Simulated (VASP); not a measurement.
# Rh (P3_121) in VASP: single point with PBEsol

Aim: the single point of Rh with PBEsol.

Program: VASP 6.6.1. These are calculated values, not measurements. Logs are shortened: lines on timing, memory, paths and dates and some standing lists are left out, and cuts for length are marked.

### 1 The cell of the first run

The structure is trigonal, space group P3_121 (No. 152). The conventional cell has a = 3.501 Å, b = 3.501 Å, c = 3.972 Å, α = 90.00°, β = 90.00°, γ = 120.00°. Within 2.5 Å of Rh (site symmetry 2) lie 2 Rh at 1.90 Å.

### 2 Single point, PBEsol

The input, INCAR:

```
SYSTEM = Rh
ALGO = Normal
EDIFF = 1E-6
ENCUT = 500
GGA = PS
GGA_COMPAT = .False.
ISIF = 2
ISMEAR = 0
LASPH = .True.
LCHARG = .False.
LREAL = .False.
LWAVE = .False.
NBANDS = 30
NELM = 120
PREC = Accurate
SIGMA = 0.1
```

The input, KPOINTS:

```
k-points
0
Gamma
  6 6 4
  0 0 0
```

The input, POSCAR:

```
Rh
1.0
    3.5014185697      0.0000000000      0.0000000000
   -1.7507092849      3.0323174307      0.0000000000
    0.0000000000      0.0000000000      3.9724765768
Rh
3
Direct
    0.2254000000      0.0000000000      0.3333333333
    0.0000000000      0.2254000000      0.6666666667
    0.7746000000      0.7746000000      0.0000000000
```

Potentials or basis: VASP PAW PBE potentials, release 64 (Rh_pv).

Started as:

```bash
$ cat potpaw_PBE.64/Rh_pv/POTCAR > POTCAR
$ mpirun -np 1 vasp_std > vasp.out
```

OUTCAR:

```text
SYSTEM = Rh
   EDIFF = 1E-6
   ENCUT = 500
   GGA = PS
   ISIF = 2
   ISMEAR = 0
   LASPH = .True.
   LREAL = .False.
   NELM = 120
   PREC = Accurate

 ion  position               nearest neighbor table
   1  0.225  0.000  0.333-   3 1.90   2 1.90   3 2.76   3 2.76   2 2.76   2 2.76   2 2.98   3 2.98

   2  0.000  0.225  0.667-   3 1.90   1 1.90   3 2.76   3 2.76   1 2.76   1 2.76   1 2.98   3 2.98

   3  0.775  0.775  0.000-   1 1.90   2 1.90   2 2.76   1 2.76   1 2.76   2 2.76   1 2.98   2 2.98

  LATTYP: Found a hexagonal cell.
 ALAT       =     3.5014185697
 C/A-ratio  =     1.1345334749

  Lattice vectors:

 A1 = (   3.5014185697,   0.0000000000,   0.0000000000)
 A2 = (  -1.7507092849,   3.0323174307,   0.0000000000)
 A3 = (   0.0000000000,   0.0000000000,   3.9724765768)

Analysis of symmetry for initial positions (statically):
=====================================================================
 Subroutine PRICEL returns:
 Original cell was already a primitive cell.

 Routine SETGRP: Setting up the symmetry group for a
 hexagonal supercell.

 Subroutine GETGRP returns: Found  6 space group operations
 (whereof  2 operations were pure point group operations)
 out of a pool of 24 trial point group operations.

The static configuration has the point symmetry C_2 .
 The point group associated with its full space group is D_3 .

Analysis of symmetry for dynamics (positions and initial velocities):
=====================================================================
 Subroutine PRICEL returns:
 Original cell was already a primitive cell.

 Routine SETGRP: Setting up the symmetry group for a
 hexagonal supercell.

 Subroutine GETGRP returns: Found  6 space group operations
 (whereof  2 operations were pure point group operations)
 out of a pool of 24 trial point group operations.

The dynamic configuration has the point symmetry C_2 .
 The point group associated with its full space group is D_3 .

 Subroutine INISYM returns: Found  6 space group operations
 (whereof  2 operations are pure point group operations),
 and found     1 'primitive' translations

----------------------------------------------------------------------------------------

                                     Primitive cell

  volume of cell :      42.1774

  direct lattice vectors                    reciprocal lattice vectors
     3.501418570  0.000000000  0.000000000     0.285598531  0.164890389  0.000000000
    -1.750709285  3.032317431  0.000000000     0.000000000  0.329780778  0.000000000
     0.000000000  0.000000000  3.972476577     0.000000000  0.000000000  0.251732133

  length of vectors
     3.501418570  3.501418570  3.972476577     0.329780778  0.329780778  0.251732133

  position of ions in fractional coordinates (direct lattice)
     0.225400000  0.000000000  0.333333333
     0.000000000  0.225400000  0.666666667
     0.774600000  0.774600000  0.000000000

  ion indices of the primitive-cell ions
   primitive index   ion index
                 1           1
                 2           2
                 3           3

----------------------------------------------------------------------------------------

 KPOINTS: k-points

Automatic generation of k-mesh.
 Grid dimensions read from file:
 generate k-points for:    6    6    4

 Generating k-lattice:

  Cartesian coordinates                     Fractional coordinates (reciprocal lattice)
     0.047599755  0.027481731  0.000000000     0.166666667  0.000000000  0.000000000
     0.000000000  0.054963463  0.000000000     0.000000000  0.166666667  0.000000000
     0.000000000  0.000000000  0.062933033     0.000000000  0.000000000  0.250000000

  Length of vectors
     0.054963463  0.054963463  0.062933033

  Shift w.r.t. Gamma in fractional coordinates (k-lattice)
     0.000000000  0.000000000  0.000000000

 Subroutine IBZKPT returns following result:
 ===========================================

 Found     24 irreducible k-points:

 Following reciprocal coordinates:
            Coordinates               Weight
  0.000000  0.000000  0.000000      1.000000
  0.166667 -0.000000  0.000000      6.000000
  0.333333  0.000000  0.000000      6.000000
  0.500000  0.000000  0.000000      3.000000
  0.166667  0.166667  0.000000      6.000000
  0.333333  0.166667  0.000000     12.000000
[... 16 lines left out ...]
  0.333333  0.166667  0.500000     12.000000
  0.333333  0.333333  0.500000      2.000000
   k-points           NKPTS =     24   k-points in BZ     NKDIM =     24   number of bands    NBANDS=     30
   number of dos      NEDOS =    301   number of ions     NIONS =      3
   total plane-waves  NPLWV =  23520
   dimension x,y,z NGX =    28 NGY =   28 NGZ =   30
   dimension x,y,z NGXF=    56 NGYF=   56 NGZF=   60
   ions per type =               3
   NGX,Y,Z   is equivalent  to a cutoff of  13.29, 13.29, 12.55 a.u.
   NGXF,Y,Z  is equivalent  to a cutoff of  26.59, 26.59, 25.11 a.u.
 SYSTEM =  Rh
   PREC   = accura    normal or accurate (medium, high low for compatibility)
   ISTART =      0    job   : 0-new  1-cont  2-samecut
   ICHARG =      2    charge: 1-file 2-atom 10-const
   ISPIN  =      1    spin polarized calculation?
   LNONCOLLINEAR =      F non collinear calculations
   LSORBIT =      F    spin-orbit coupling
   LASPH  =      T    aspherical Exc in radial PAW
   ENCUT  =  500.0 eV  36.75 Ry    6.06 a.u.   6.38  6.38  7.24*2*pi/ulx,y,z
   NELM   =    120;   NELMIN=  2; NELMDL= -5     # of ELM steps
   EDIFF  = 0.1E-05   stopping-criterion for ELM
   LREAL  =      F    real-space projection
   EDIFFG = 0.1E-04   stopping-criterion for IOM
   NSW    =      0    number of steps for IOM
   IBRION =     -1    ionic relax: 0-MD 1-quasi-New 2-CG
   NFREE  =      0    steps in history (QN), initial steepest desc. (CG)
   ISIF   =      2    stress and relaxation
   ISYM   =      2    0-nonsym 1-usesym 2-fastsym
   POTIM  = 0.5000    time-step for ionic-motion
   TEBEG  =    0.0;   TEEND  =   0.0 temperature during run
   PSTRESS=    0.0 pullay stress
   NELECT =      45.0000    total number of electrons
   NUPDOWN=      -1.0000    fix difference up-down
   EMIN   =  10.00;   EMAX   =-10.00  energy-range for DOS
   EFERMI =   0.00;   METHOD = LEGACY
   ISMEAR =     0;   SIGMA  =   0.10  broadening in eV -4-tet -1-fermi 0-gaus
   EFERMI_NEDOS =   21; number of points for ismear=-14 and -15
   IALGO  =     38    algorithm
   IMIX   =      4    mixing-type and parameters
     AMIX     =   0.40;   BMIX     =  1.00
     AMIX_MAG =   1.60;   BMIX_MAG =  1.00
  volume/ion in A,a.u.               =      14.06        94.88
  Fermi-wavevector in a.u.,A,eV,Ry     =   1.672832  3.161194 38.074092  2.798367
  Thomas-Fermi vector in A             =   2.757910
   LORBIT       =      0    0 simple, 1 ext, 2 COOP (PROOUT), +10 PAW based schemes
   GGA     = PS    functional components
   LHFCALC =     F    Hartree Fock is set to
   AEXX    =    0.0000 exact exchange contribution
   IVDW    =     0    specifies the selected vdW correction
   LEPSILON=     F    determine dielectric tensor
   LRPA    =     F    only Hartree local field effects (RPA)
 non-spin polarized calculation
 Gauss-broadening in eV      SIGMA  =   0.10
  energy-cutoff  :      500.00
  volume of cell :       42.18
 maximum number of plane-waves:      1095
 NGX is ok and might be reduce to    28

 number of electron      44.9999989 magnetization

 Free energy of the ion-electron system (eV)
  ---------------------------------------------------
  ext. energy  EPLUGINS =         0.00000000
  ---------------------------------------------------
  free energy    TOTEN  =       -12.64969772 eV

  energy without entropy =      -12.63477256  energy(sigma->0) =      -12.64223514

 E-fermi :  12.2239     XC(G=0): -13.7613

 val. band max:       12.1905652967   @ k =  -0.1667   0.5000   0.2500
 cond. band min:      12.2248123509   @ k =   0.1667  -0.0000   0.5000
 fundamental gap:      0.0342470543
 Fermi energy:        12.2239173033

 k-point     1 :       0.0000    0.0000    0.0000
  band No.  band energies     occupation
      1     -38.2845      2.00000
      2     -38.2845      2.00000
      3     -37.2943      2.00000
      4     -35.3777      2.00000
      5     -35.3777      2.00000
      6     -35.1065      2.00000
[... 22 lines left out ...]
     29      24.0019      0.00000
     30      25.3601      0.00000

 k-point     2 :       0.1667   -0.0000    0.0000
  band No.  band energies     occupation
      1     -38.2964      2.00000
      2     -38.2930      2.00000
      3     -37.2858      2.00000
      4     -35.4135      2.00000
      5     -35.3910      2.00000
      6     -35.1204      2.00000
[... 22 lines left out ...]
     29      22.4708      0.00000
     30      23.6480      0.00000

 k-point     3 :       0.3333    0.0000    0.0000
  band No.  band energies     occupation
      1     -38.3185      2.00000
      2     -38.3096      2.00000
      3     -37.2655      2.00000
      4     -35.4976      2.00000
      5     -35.4150      2.00000
      6     -35.1490      2.00000
[... 22 lines left out ...]
     29      20.8423      0.00000
     30      22.9553      0.00000

 k-point     4 :       0.5000    0.0000    0.0000
  band No.  band energies     occupation
      1     -38.3288      2.00000
      2     -38.3178      2.00000
      3     -37.2535      2.00000
      4     -35.5451      2.00000
      5     -35.4260      2.00000
      6     -35.1633      2.00000
[... 616 lines left out ...]
     29      20.9022      0.00000
     30      21.4045      0.00000

 k-point    23 :       0.3333    0.1667    0.5000
  band No.  band energies     occupation
      1     -38.6630      2.00000
      2     -37.7068      2.00000
      3     -37.7034      2.00000
      4     -35.2348      2.00000
      5     -35.1557      2.00000
      6     -35.1438      2.00000
[... 22 lines left out ...]
     29      19.7518      0.00000
     30      20.2519      0.00000

 k-point    24 :       0.3333    0.3333    0.5000
  band No.  band energies     occupation
      1     -38.6678      2.00000
      2     -37.7135      2.00000
      3     -37.7135      2.00000
      4     -35.2300      2.00000
      5     -35.1385      2.00000
      6     -35.1385      2.00000
[... 22 lines left out ...]
     29      17.9270      0.00000
     30      18.0455      0.00000

------------------------ aborting loop because EDIFF is reached ----------------------------------------

  FORCE on cell =-STRESS in cart. coord.  units (eV):
  Direction    XX          YY          ZZ          XY          YZ          ZX
  --------------------------------------------------------------------------------------
  -------------------------------------------------------------------------------------
  Total       24.6797320     24.6797320     54.9941839     -0.0000000      0.0000000      0.0000000
  in kB      937.4993669    937.4993669   2089.0426456     -0.0000000      0.0000000      0.0000000
  external PRESSURE =    1321.3471265 kB  Pullay stress =       0.0000000 kB

 VOLUME and BASIS-vectors are now :
 -----------------------------------------------------------------------------
  energy-cutoff  :      500.00
  volume of cell :       42.18
      direct lattice vectors                 reciprocal lattice vectors
     3.501418570  0.000000000  0.000000000     0.285598531  0.164890389  0.000000000
    -1.750709285  3.032317431  0.000000000     0.000000000  0.329780778  0.000000000
     0.000000000  0.000000000  3.972476577     0.000000000  0.000000000  0.251732133

 POSITION                                       TOTAL-FORCE (eV/Angst)
 -----------------------------------------------------------------------------------
      0.78922      0.00000      1.32416        21.617468      0.000000     -0.000000
     -0.39461      0.68348      2.64832       -10.808734     18.721276      0.000000
      1.35610      2.34883      0.00000       -10.808734    -18.721276      0.000000
 -----------------------------------------------------------------------------------
    total drift:                                0.000000      0.000000      0.000000

  FREE ENERGIE OF THE ION-ELECTRON SYSTEM (eV)
  ---------------------------------------------------
  free  energy   TOTEN  =       -12.6496977197 eV

  energy  without entropy=      -12.6347725565  energy(sigma->0) =      -12.64223514
```

Wall time 24 s (1 thread of Intel Xeon 8481C, shared host); peak memory 0.17 GiB.

Results:

- Free energy: -12.6497 eV
- Pressure: 132.1 GPa
- Largest force: 21.617 eV/Å
- Band gap on the k mesh: zero (an odd number of electrons rules out a gap without spin polarisation)

Forces in eV/Å, atoms in the order of the input:
```
Rh   21.617   0.000   0.000
Rh  -10.809  18.721   0.000
Rh  -10.809 -18.721   0.000
```

Stress tensor (GPa, compression positive):
```
 93.75   0.00   0.00
  0.00  93.75   0.00
  0.00   0.00 208.90
```

Levels at points of the mesh, in eV from the Fermi level:
```csv
k point,band 20,band 21,band 22,band 23,band 24,band 25
"(0.00, 0.00, 0.00)",-1.89,-1.89,0.77,0.77,1.28,1.70
"(0.50, 0.00, 0.00)",-2.04,-1.96,-1.14,-0.33,-0.31,1.57
"(0.00, 0.00, 0.50)",-2.38,-2.38,0.05,0.05,1.05,2.59
"(0.50, 0.00, 0.50)",-1.92,-1.13,-0.27,-0.26,0.70,0.97
```

Caveat: the k points lie up to 0.40 Å⁻¹ apart, too coarse for converged energies and pressures of a metal; atoms lie so close that the PAW spheres overlap strongly, which falsifies energies and pressures; the PAW data sets were made with another functional, which shifts forces and pressure a little.

The gap in the log of VASP goes by the Fermi energy; the results here count the filled bands.